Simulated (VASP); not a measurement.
The system is Cl.

```
Cl
1.0
     2.91000    0.00000    0.00000
     0.00000    2.91000    0.00000
     0.00000    0.00000    2.91000
Cl
1
Direct
  0.00000 0.00000 0.00000
```

```yaml
Program: VASP 6.6.1
Task: relaxation of cell and atoms
Functional: PBE
Potentials_or_basis: VASP PAW PBE potentials, release 64 (Cl)
Cutoff: 500 eV
k_mesh: 6 × 6 × 6
Occupations: fermi-dirac, width 0.02 eV
Spin: no spin polarisation
```

At the start: pressure -2.3 GPa; volume 24.64 Å³/atom.

Question: How do energy, volume and symmetry change on relaxing?

Answer: Over 3 steps the energy falls by 13.3 meV/atom and the volume is 22.92 Å³/atom (-7.0 %); space group Pm-3m (No. 221, to 0.1 Å) before and after.

Step by step:
| step | energy change (eV) | largest force (eV/Å) | pressure (GPa) | volume (Å³) |
| --- | --- | --- | --- | --- |
| 1 | 0.0000 | 0.0000 | -2.26 | 24.64 |
| 2 | -0.0120 | 0.0000 | -0.80 | 23.42 |
| 3 | -0.0133 | 0.0000 | -0.03 | 22.92 |

Final structure:
```yaml
crystal:
  lattice:
    - [2.84042, 0.00000, 0.00000]
    - [0.00000, 2.84042, 0.00000]
    - [0.00000, 0.00000, 2.84042]
  atoms:
    - { symbol: Cl, position: [0.00000, 0.00000, 0.00000] }
```

Caveat: an odd number of electrons without spin polarisation forces a metal; a magnetic or distorted state may lie lower.

Cost: the PBE cell relaxation behind this took 10 s on one MPI rank of Intel Xeon 8481C. Command: `mpirun -np 1 vasp_std > vasp.out`. The host was shared, so the time is rough.
